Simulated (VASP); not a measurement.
# Tm3F in VASP: further runs

Tm3F is run at these levels: PBE; tasks: relaxation of cell and atoms.

All numbers are computed with VASP 6.6.1; they aren't measurements. Logs are shortened: lines on timing, memory, paths and dates and some standing lists are left out, and cuts for length are marked.

## 1. The cell of the first run

Symmetry: Pmn2_1, No. 31, orthorhombic system. Conventional cell: a = 3.510 Å, b = 3.553 Å, c = 16.923 Å, α = 90.00°, β = 90.00°, γ = 90.00°. Within 4.5 Å of Tm (site symmetry m) lie 12 Tm at 3.41 to 3.55 Å and 2 F at 4.31 to 4.32 Å. Tm (site symmetry m) has 2 F at 2.31 Å within 3.1 Å. Tm (site symmetry m) has 1 F at 2.21 Å within 2.9 Å. F (site symmetry m) has 3 Tm at 2.21 to 2.31 Å within 2.9 Å.

## 2. Relaxation of cell and atoms, PBE

Contents of INCAR:

```
SYSTEM = Tm3F
PREC = Accurate
ENCUT = 600
EDIFF = 1E-7
ISMEAR = 0
SIGMA = 0.1
LREAL = .FALSE.
LASPH = .TRUE.
NELM = 200
ALGO = Normal
ISIF = 3
LWAVE = .FALSE.
LCHARG = .FALSE.
GGA = PE
IBRION = 2
NSW = 100
EDIFFG = -0.01
GGA_COMPAT = .FALSE.
NELMIN = 4
LMAXMIX = 6
KPAR = 4
```

Contents of KPOINTS:

```
Automatic mesh
0
G
  10 10 4
  0 0 0
```

Contents of POSCAR:

```
Tm3F
1.0
    3.5099338915      0.0000000000      0.0000000000
    0.0000000000      3.5528715549      0.0000000000
    0.0000000000      0.0000000000     16.9225920459
Tm F
6 2
Direct
    0.5000000000      0.5084312808      0.2527870585
    0.0000000000      0.4915687192      0.7527870585
    0.0000000000      0.0082821051      0.3963633132
    0.5000000000      0.9917178949      0.8963633132
    0.0000000000      0.0078714840      0.1154694947
    0.5000000000      0.9921285160      0.6154694947
    0.0000000000      0.9944062583      0.9851884158
    0.5000000000      0.0055937417      0.4851884158
```

Potentials or basis: VASP PAW PBE potentials, release 64 (Tm_3, F), 4f in core.

The run is started by

```sh
cat potpaw_PBE.64/Tm_3/POTCAR potpaw_PBE.64/F/POTCAR > POTCAR
mpirun -np 4 vasp_std > vasp.out
```

OUTCAR:

```text
SYSTEM = Tm3F
   PREC = Accurate
   ENCUT = 600
   EDIFF = 1E-7
   ISMEAR = 0
   LREAL = .FALSE.
   LASPH = .TRUE.
   NELM = 200
   ISIF = 3
   GGA = PE
   IBRION = 2
   NSW = 100
   EDIFFG = -0.01
   NELMIN = 4

 ion  position               nearest neighbor table
   1  0.500  0.508  0.253-   5 3.41   5 3.41   5 3.41   5 3.41   3 3.48   3 3.48   3 3.48   3 3.48

   2  0.000  0.492  0.753-   6 3.41   6 3.41   6 3.41   6 3.41   4 3.48   4 3.48   4 3.48   4 3.48

   3  0.000  0.008  0.396-   8 2.31   8 2.31   1 3.48   1 3.48   1 3.48   1 3.48
   4  0.500  0.992  0.896-   7 2.31   7 2.31   2 3.48   2 3.48   2 3.48   2 3.48
   5  0.000  0.008  0.115-   7 2.21   1 3.41   1 3.41   1 3.41   1 3.41
   6  0.500  0.992  0.615-   8 2.21   2 3.41   2 3.41   2 3.41   2 3.41
   7  0.000  0.994  0.985-   5 2.21   4 2.31   4 2.31
   8  0.500  0.006  0.485-   6 2.21   3 2.31   3 2.31

  LATTYP: Found a simple orthorhombic cell.
 ALAT       =     3.5099338915
 B/A-ratio  =     1.0122331829
 C/A-ratio  =     4.8213421019

  Lattice vectors:

 A1 = (   3.5099338915,   0.0000000000,   0.0000000000)
 A2 = (   0.0000000000,   3.5528715549,   0.0000000000)
 A3 = (   0.0000000000,   0.0000000000,  16.9225920459)

Analysis of symmetry for initial positions (statically):
=====================================================================
 Subroutine PRICEL returns:
 Original cell was already a primitive cell.

 Routine SETGRP: Setting up the symmetry group for a
 simple orthorhombic supercell.

 Subroutine GETGRP returns: Found  4 space group operations
 (whereof  2 operations were pure point group operations)
 out of a pool of  8 trial point group operations.

The static configuration has the point symmetry C_1h.
 The point group associated with its full space group is C_2v.

Analysis of symmetry for dynamics (positions and initial velocities):
=====================================================================
 Subroutine PRICEL returns:
 Original cell was already a primitive cell.

 Routine SETGRP: Setting up the symmetry group for a
 simple orthorhombic supercell.

 Subroutine GETGRP returns: Found  4 space group operations
 (whereof  2 operations were pure point group operations)
 out of a pool of  8 trial point group operations.

The dynamic configuration has the point symmetry C_1h.
 The point group associated with its full space group is C_2v.
[... 124 lines left out ...]
   EMIN   =  10.00;   EMAX   =-10.00  energy-range for DOS
   EFERMI =   0.00;   METHOD = LEGACY
   ISMEAR =     0;   SIGMA  =   0.10  broadening in eV -4-tet -1-fermi 0-gaus
   EFERMI_NEDOS =   21; number of points for ismear=-14 and -15
   IALGO  =     38    algorithm
   IMIX   =      4    mixing-type and parameters
     AMIX     =   0.40;   BMIX     =  1.00
     AMIX_MAG =   1.60;   BMIX_MAG =  1.00
  volume/ion in A,a.u.               =      26.38       178.01
  Fermi-wavevector in a.u.,A,eV,Ry     =   1.122353  2.120939 17.138927  1.259676
  Thomas-Fermi vector in A             =   2.259012
   LORBIT       =      0    0 simple, 1 ext, 2 COOP (PROOUT), +10 PAW based schemes
   GGA     = PE    functional components
   LHFCALC =     F    Hartree Fock is set to
   AEXX    =    0.0000 exact exchange contribution
   IVDW    =     0    specifies the selected vdW correction
   LEPSILON=     F    determine dielectric tensor
   LRPA    =     F    only Hartree local field effects (RPA)
 conjugate gradient relaxation of ions
 non-spin polarized calculation
 Gauss-broadening in eV      SIGMA  =   0.10
  energy-cutoff  :      600.00
  volume of cell :      211.03
 maximum number of plane-waves:      7088
   NGX = 15   NGY = 15   NGZ = 67

--------------------------------------- Ionic step        1  -------------------------------------------

 number of electron      67.9999992 magnetization

 Free energy of the ion-electron system (eV)
  ---------------------------------------------------
  ext. energy  EPLUGINS =         0.00000000
  ---------------------------------------------------
  free energy    TOTEN  =       -39.74106060 eV

  energy without entropy =      -39.69443359  energy(sigma->0) =      -39.71774709

------------------------ aborting loop because EDIFF is reached ----------------------------------------

  FORCE on cell =-STRESS in cart. coord.  units (eV):
  Direction    XX          YY          ZZ          XY          YZ          ZX
  --------------------------------------------------------------------------------------
  -------------------------------------------------------------------------------------
  Total        0.5051530      0.1857999      0.9479932      0.0000000      0.0000000      0.0000000
  in kB        3.8352019      1.4106223      7.1973147      0.0000000      0.0000000      0.0000000
  external PRESSURE =       4.1477129 kB  Pullay stress =       0.0000000 kB
[... 107 lines left out ...]
  FREE ENERGIE OF THE ION-ELECTRON SYSTEM (eV)
  ---------------------------------------------------
  free  energy   TOTEN  =       -39.7456760708 eV

  energy  without entropy=      -39.6977466916  energy(sigma->0) =      -39.72171138

[... ionic steps 4 to 8 ...]

--------------------------------------- Ionic step        9  -------------------------------------------

 number of electron      68.0000010 magnetization

------------------------ aborting loop because EDIFF is reached ----------------------------------------
[... 79 lines left out ...]
--------------------------------------- Ionic step       11  -------------------------------------------

 number of electron      68.0000011 magnetization

 Free energy of the ion-electron system (eV)
  ---------------------------------------------------
  ext. energy  EPLUGINS =         0.00000000
  ---------------------------------------------------
  free energy    TOTEN  =       -39.75105653 eV

  energy without entropy =      -39.70329487  energy(sigma->0) =      -39.72717570

 E-fermi :   2.9004     XC(G=0):  -9.4988

 val. band max:        2.8952335058   @ k =   0.4000   0.1000   0.0000
 cond. band min:       2.9007717375   @ k =   0.3000   0.4000   0.2500
 fundamental gap:      0.0055382317
 Fermi energy:         2.9003845973

 k-point     1 :       0.0000    0.0000    0.0000
  band No.  band energies     occupation
      1     -24.5241      2.00000
      2     -24.5217      2.00000
      3     -23.3069      2.00000
      4     -23.3068      2.00000
      5     -23.2574      2.00000
      6     -23.2342      2.00000
[... 1021 lines left out ...]
     39       3.6749      0.00000
     40       3.6749      0.00000

 [... further k-points ...]
[... 5 lines left out ...]
  --------------------------------------------------------------------------------------
  -------------------------------------------------------------------------------------
  Total       -0.0116264      0.0067564      0.0026349      0.0000000      0.0000000      0.0000000
  in kB       -0.0875866      0.0508986      0.0198499      0.0000000      0.0000000      0.0000000
  external PRESSURE =      -0.0056127 kB  Pullay stress =       0.0000000 kB
[... 23 lines left out ...]
  FREE ENERGIE OF THE ION-ELECTRON SYSTEM (eV)
  ---------------------------------------------------
  free  energy   TOTEN  =       -39.7510565273 eV

  energy  without entropy=      -39.7032948703  energy(sigma->0) =      -39.72717570

 reached required accuracy - stopping structural energy minimisation
```

OSZICAR:

```text
N       E                     dE             d eps       ncg     rms          rms(c)
DAV:   1     0.733187910963E+03    0.73319E+03   -0.30203E+04  8640   0.178E+03
DAV:   2     0.112050787973E+03   -0.62114E+03   -0.61271E+03  9536   0.665E+02
DAV:   3    -0.264407249583E+02   -0.13849E+03   -0.13478E+03 15080   0.180E+02
DAV:   4    -0.420390077531E+02   -0.15598E+02   -0.15341E+02 13600   0.564E+01
[... 117 lines left out ...]
DAV:   5    -0.397510586898E+02    0.91902E-05   -0.59918E-05 13312   0.552E-02    0.146E-02
DAV:   6    -0.397510571695E+02    0.15203E-05   -0.11112E-05 11848   0.195E-02    0.796E-03
DAV:   7    -0.397510567202E+02    0.44923E-06   -0.42925E-06 12992   0.118E-02    0.342E-03
DAV:   8    -0.397510565374E+02    0.18288E-06   -0.17843E-06 11816   0.719E-03    0.169E-03
DAV:   9    -0.397510565273E+02    0.10029E-07   -0.16310E-07  6440   0.220E-03
  11 F= -.39751057E+02 E0= -.39727176E+02  d E =-.551516E-04
```

Run time: 22 min. Hardware: 4 MPI ranks of Intel Xeon 6975P-C (Granite Rapids), shared host; peak memory 0.98 GiB.

Results:

```yaml
Free_energy: -39.7511 eV
Relaxed_volume: 26.58 Å³/atom
Relaxed_cell: a = 3.533 Å, b = 3.542 Å, c = 16.995 Å, α = 90.00°, β = 90.00°, γ = 90.00°
Space_group_after_relaxing_to_0.1_Å: Amm2 (No. 38)
Energy_gained_by_relaxing: 1.2 meV/atom
Ionic_steps: 11
Pressure_after_relaxing: 0.0 GPa
Largest_force_after_relaxing: 0.008 eV/Å
Band_gap_on_the_k_mesh: zero (bands 34 and 35 overlap by 0.76 eV)
```

Forces in eV/Å, atoms in the order of the input:
```
Tm   0.000 -0.003 -0.001
Tm   0.000  0.003 -0.001
Tm   0.000 -0.003 -0.001
Tm   0.000  0.003 -0.001
Tm   0.000 -0.002  0.008
Tm   0.000  0.002  0.008
F    0.000  0.003 -0.005
F    0.000 -0.003 -0.005
```

The path:
| step | energy change (eV) | largest force (eV/Å) | pressure (GPa) | volume (Å³) |
| --- | --- | --- | --- | --- |
| 1 | 0.0000 | 0.1287 | 0.41 | 211.03 |
| 2 | -0.0046 | 0.1023 | -0.15 | 213.12 |
| 3 | -0.0046 | 0.1020 | -0.13 | 213.05 |
| 4 | -0.0065 | 0.0794 | -0.09 | 212.86 |
| 5 | -0.0087 | 0.0260 | 0.05 | 212.34 |
| 6 | -0.0098 | 0.0124 | -0.01 | 212.58 |
| 7 | -0.0098 | 0.0126 | -0.03 | 212.67 |
| 8 | -0.0098 | 0.0127 | -0.03 | 212.66 |
| 9 | -0.0099 | 0.0127 | 0.05 | 212.44 |
| 10 | -0.0099 | 0.0103 | 0.04 | 212.48 |
| 11 | -0.0100 | 0.0079 | 0.00 | 212.68 |

Final structure:
```yaml
crystal:
  lattice:
    - [3.53292, 0.00000, 0.00000]
    - [0.00000, 3.54206, 0.00000]
    - [0.00000, 0.00000, 16.99529]
  atoms:
    - { symbol: Tm, position: [0.50000, 0.50796, 0.25287] }
    - { symbol: Tm, position: [0.00000, 0.49204, 0.75287] }
    - { symbol: Tm, position: [0.00000, 0.00779, 0.39852] }
    - { symbol: Tm, position: [0.50000, 0.99221, 0.89852] }
    - { symbol: Tm, position: [0.00000, 0.00726, 0.11481] }
    - { symbol: Tm, position: [0.50000, 0.99274, 0.61481] }
    - { symbol: F, position: [0.00000, 0.99519, 0.98360] }
    - { symbol: F, position: [0.50000, 0.00481, 0.48360] }
```

Levels at points of the mesh, in eV from the Fermi level:
```tsv
k point	band 30	band 31	band 32	band 33	band 34	band 35	band 36	band 37	band 38	band 39
(0.00, 0.00, 0.00)	-2.90	-2.16	-1.84	-0.56	-0.54	0.33	0.37	1.14	1.38	1.79
(0.50, 0.00, 0.00)	-1.92	-1.61	-1.61	0.32	0.32	0.42	0.42	0.66	0.66	1.53
(0.00, 0.50, 0.00)	-1.77	-1.09	-0.89	0.30	0.34	0.49	0.55	0.62	1.18	1.23
(0.50, 0.50, 0.00)	-1.25	-0.62	-0.62	-0.47	-0.47	-0.42	-0.42	0.55	0.55	0.68
(0.00, 0.00, 0.50)	-3.28	-1.96	-1.96	-0.56	-0.56	0.38	0.38	1.19	1.19	1.91
(0.50, 0.00, 0.50)	-1.92	-1.61	-1.61	0.32	0.32	0.41	0.41	0.66	0.66	1.57
(0.00, 0.50, 0.50)	-1.83	-0.99	-0.99	0.33	0.33	0.50	0.50	0.81	0.81	1.41
(0.50, 0.50, 0.50)	-1.25	-0.68	-0.68	-0.42	-0.42	-0.39	-0.39	0.53	0.53	0.68
```

Caveat: spin-orbit coupling is left out, which moves the levels of the heavy elements; the 4f electrons are frozen in the core, so they carry no moment and show no levels; the run has no spin polarisation.

## 3. Relaxation of cell and atoms, PBE

This run uses another cell than the first one, of 25.91 Å³/atom.

Contents of INCAR:

```
SYSTEM = Tm3F
PREC     = Accurate       ! precision mode
ENCUT    = 600            ! plane-wave cutoff, eV
EDIFF    = 1E-7           ! SCF threshold, eV
ISMEAR   = 0              ! smearing method
SIGMA    = 0.1            ! smearing width, eV
LREAL    = .False.        ! projectors in reciprocal space
LASPH    = .True.         ! aspherical terms in the spheres
NELM     = 200            ! most SCF steps
ALGO     = Normal         ! electronic algorithm
ISIF     = 3              ! what is computed and relaxed
LWAVE    = .False.        ! write WAVECAR
LCHARG   = .False.        ! write CHGCAR
GGA      = PE             ! functional
IBRION   = 2              ! ionic algorithm
NSW      = 90             ! ionic steps
EDIFFG   = -0.04          ! ionic threshold
GGA_COMPAT= .False.      
NELMIN   = 4            
LMAXMIX  = 6              ! l up to which the mixer works
```

Contents of KPOINTS:

```
regular mesh
0
Gamma
  6 6 1
  0 0 0
```

Contents of POSCAR:

```
Tm3F
1.0
    3.4656273578      0.0000000000      0.0000000000
    0.0000000000      3.5096872619      0.0000000000
   -3.1643433211      0.0000000000     17.0426749812
Tm F
6 2
Direct
    0.9400423770      0.5121414409      0.2527878241
    0.9400423770      0.4878585591      0.7527878241
    0.5816080913      0.0098743498      0.3965716607
    0.5816080913      0.9901256502      0.8965716607
    0.3075655594      0.0128556483      0.1147470542
    0.3075655594      0.9871443517      0.6147470542
    0.1703089570      0.9931433868      0.9857017432
    0.1703089570      0.0068566132      0.4857017432
```

Potentials or basis: VASP PAW PBE potentials, release 64 (Tm_3, F), 4f in core.

The run is started by

```sh
cat potpaw_PBE.64/Tm_3/POTCAR potpaw_PBE.64/F/POTCAR > POTCAR
mpirun -np 1 vasp_std > vasp.out
```

Run time: 11 min. Hardware: 1 thread of AMD EPYC 9R45 (Zen 5), shared host; peak memory 0.39 GiB.

The run converged. Its results:

- Free energy: -39.7517 eV
- Relaxed volume: 26.66 Å³/atom
- Relaxed cell: a = 3.526 Å, b = 3.569 Å, c = 17.306 Å, α = 90.00°, β = 101.72°, γ = 90.00°
- Space group after relaxing (to 0.1 Å): Pmn2_1 (No. 31)
- Energy gained by relaxing: 4.8 meV/atom
- Ionic steps: 8
- Pressure after relaxing: 0.0 GPa
- Largest force after relaxing: 0.030 eV/Å
- Band gap on the k mesh: zero (bands 34 and 35 overlap by 0.80 eV)

Forces on the atoms (eV/Å):
```
Tm  -0.011 -0.005 -0.001
Tm  -0.011  0.005 -0.001
Tm   0.018  0.001  0.024
Tm   0.018 -0.001  0.024
Tm  -0.017 -0.010 -0.018
Tm  -0.017  0.010 -0.018
F    0.010  0.005 -0.004
F    0.010 -0.005 -0.004
```

Step by step:
```csv
step,energy change (eV),largest force (eV/Å),pressure (GPa),volume (Å³)
1,0.0000,0.1193,1.29,207.29
2,-0.0273,0.0449,-0.29,213.61
3,-0.0276,0.0444,-0.13,212.98
4,-0.0339,0.0598,-0.06,213.13
5,-0.0361,0.0809,-0.01,213.26
6,-0.0361,0.0835,-0.01,213.28
7,-0.0376,0.0486,-0.01,213.28
8,-0.0383,0.0300,-0.02,213.28
```

Final structure:
```
Tm F
1.0
     3.52611    0.00000   -0.03029
     0.00000    3.56937    0.00000
    -3.37022    0.00000   16.97516
Tm F
6 2
Direct
  0.94168 0.51177 0.25278
  0.94168 0.48823 0.75278
  0.58333 0.01052 0.39656
  0.58333 0.98948 0.89656
  0.30501 0.01151 0.11578
  0.30501 0.98849 0.61578
  0.16950 0.99390 0.98469
  0.16950 0.00610 0.48469
```

Levels at points of the mesh, in eV from the Fermi level:
| k point | band 32 | band 33 | band 34 | band 35 | band 36 | band 37 |
| --- | --- | --- | --- | --- | --- | --- |
| (0.00, 0.00, 0.00) | -1.78 | -0.55 | -0.52 | 0.32 | 0.37 | 1.19 |
| (0.50, 0.00, 0.00) | -1.53 | 0.42 | 0.42 | 0.50 | 0.50 | 0.76 |
| (0.00, 0.50, 0.00) | -0.88 | 0.34 | 0.45 | 0.56 | 0.57 | 0.61 |
| (0.50, 0.50, 0.00) | -0.64 | -0.36 | -0.36 | -0.34 | -0.34 | 0.60 |

Caveat: the k points lie up to 0.37 Å⁻¹ apart in the final cell, too coarse for converged energies and pressures of a metal; spin-orbit coupling is left out, which moves the levels of the heavy elements; the 4f electrons are frozen in the core, so they carry no moment and show no levels; the run has no spin polarisation. Spin polarisation is off, so any magnetic state and its effect on volume and gap are missing.

The gap in the log of VASP goes by the Fermi energy; the results here count the filled bands.